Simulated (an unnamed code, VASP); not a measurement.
Two plane-wave programs on RbCl

```
CELL_PARAMETERS angstrom
0.00000 3.18854 3.18854
3.18854 0.00000 3.18854
3.18854 3.18854 0.00000
ATOMIC_POSITIONS crystal
Rb 0.00000 0.00000 0.00000
Cl 0.50000 0.50000 0.50000
```

Alike in both runs: functional LDA; k mesh 6 × 6 × 6; occupations gaussian, width 0.02 eV; no spin polarisation.

The unnamed code relaxed the structure, and its values are those at the end. VASP's run is a single point on that final structure, the one shown.

|  | VASP | unnamed code |
| --- | --- | --- |
| version | VASP 6.6.1 | unnamed code |
| potentials or method | VASP PAW LDA potentials, release 64 (Rb_sv, Cl) | scalar-relativistic, plane waves, PAW |
| plane-wave cutoff (eV) | 500 | 420 |
| valence electrons in the cell | 16 | 16 |

VASP gave:

```
gap on the k mesh at the Fermi level (eV) : 4.86
least direct gap on the mesh (eV)         : 4.86
pressure (GPa)                            : 0.0
```

Task: What did the unnamed code give for the same quantities?

Result: gap on the k mesh at the Fermi level (eV): 4.85; least direct gap on the mesh (eV): 4.85; pressure (GPa): 0.0.

LDA's correlation is that of Perdew and Zunger in VASP and of Perdew and Wang (1992) in the unnamed code.

Cost of the runs:

- unnamed code: 5.2 s of wall time on 1 thread of an AMD EPYC 7R43 (Zen 3), started by `dft run input.yaml --threads 1 --pin off --max-ram 2048MiB --backend cpu --events-out ev --progress --plain --runs-dir out`.

Each run was timed once on a shared host, so it is rough. The unnamed code's time covers its whole relaxation, of 5 steps. The unnamed code was a development build.
